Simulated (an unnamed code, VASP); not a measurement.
## Two plane-wave programs on SnSe

```
CELL_PARAMETERS angstrom
0.00000 2.64542 2.64542
2.64542 0.00000 2.64542
2.64542 2.64542 0.00000
ATOMIC_POSITIONS crystal
Sn 0.00000 0.00000 0.00000
Se 0.50000 0.50000 0.50000
```

Alike in both runs: task relaxation of cell and atoms; functional PBE; k mesh 13 × 13 × 13; occupations fermi-dirac, width 0.05 eV; no spin polarisation.

|  | VASP | unnamed code |
| --- | --- | --- |
| version | VASP 6.6.1 | unnamed code |
| potentials or method | VASP PAW PBE potentials, release 64 (Sn_d, Se) | PAW with the unnamed code's default frozen-core files, scalar-relativistic |
| plane-wave cutoff (eV) | 600 | 420 |
| valence electrons in the cell | 20 | 30 |

|  | VASP | unnamed code | unnamed code less VASP |
| --- | --- | --- | --- |
| relaxed volume (Å³/atom) | 27.86 | 27.85 | -0.004 |
| relaxed length of the cell vector where the two differ most in proportion (Å) | 4.287 | 4.287 | -0.0002 |

VASP's potentials hold 20 valence electrons a cell and the unnamed code's 30, so a difference there can come from the potentials and not from the codes.

Noted on VASP's run: the volume moved by over 15 %.

How long it took:

|  | VASP | unnamed code |
| --- | --- | --- |
| wall time | not given | 17 s |
| run on | 1 core | 1 thread |
| processor | Intel Xeon 8259CL | Intel Xeon 6975P-C (Granite Rapids) |
| launch command | `mpirun -np 1 vasp_std > vasp.out` | `dft run input.yaml --threads 1 --pin off --max-ram 3584MiB --backend cpu --events-out ev --progress --plain --runs-dir out` |

Each run was timed once on a host shared with other jobs, which can slow it. The unnamed code's time covers its whole relaxation, of 9 steps. The unnamed code was a development build.
